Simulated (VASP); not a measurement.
A run of VASP 6.6.1 is set up as follows.

Contents of INCAR:

```
SYSTEM = AlRu
ALGO = Normal
DIPOL = 0.5 0.5 0.280
EDIFF = 1E-6
ENCUT = 400
GGA = PE
GGA_COMPAT = .FALSE.
IDIPOL = 3
ISIF = 2
ISMEAR = 1
LASPH = .TRUE.
LCHARG = .FALSE.
LDIPOL = .TRUE.
LREAL = .FALSE.
LWAVE = .FALSE.
NBANDS = 44
NELM = 120
NELMDL = -8
PREC = Accurate
SIGMA = 0.1
```

Contents of KPOINTS:

```
k-points
0
G
  12 8 1
  0 0 0
```

The input POSCAR:

```
AlRu
1.0
    3.0037825000      0.0000000000      0.0000000000
    0.0000000000      4.2479899698      0.0000000000
    0.0000000000      0.0000000000     32.8221673740
Ru Al
4 4
Direct
    0.0000000000      0.0000000000      0.1828032845
    0.0000000000      0.5000000000      0.2467861852
    0.0000000000      0.0000000000      0.3123814909
    0.0000000000      0.5000000000      0.3787833263
    0.5000000000      0.5000000000      0.1828032845
    0.5000000000      0.0000000000      0.2476189816
    0.5000000000      0.5000000000      0.3106362395
    0.5000000000      0.0000000000      0.3754810383
```

Potentials or basis: VASP PAW PBE potentials, release 64 (Ru_pv, Al).

The run is started by

```bash
$ cat potpaw_PBE.64/Ru_pv/POTCAR potpaw_PBE.64/Al/POTCAR > POTCAR
$ mpirun -np 1 vasp_std > vasp.out
```

(1) Estimate the largest force.

(2) What does it give for the band gap on the k mesh?

## Answers

(1) 0.678 eV/Å.

(2) zero (bands 34 and 35 overlap by 1.49 eV).

Run time: the PBE single point behind this (8 atoms in its input) took 10 min of wall time on one MPI rank of virtual AMD Turin. The host was shared with other jobs.
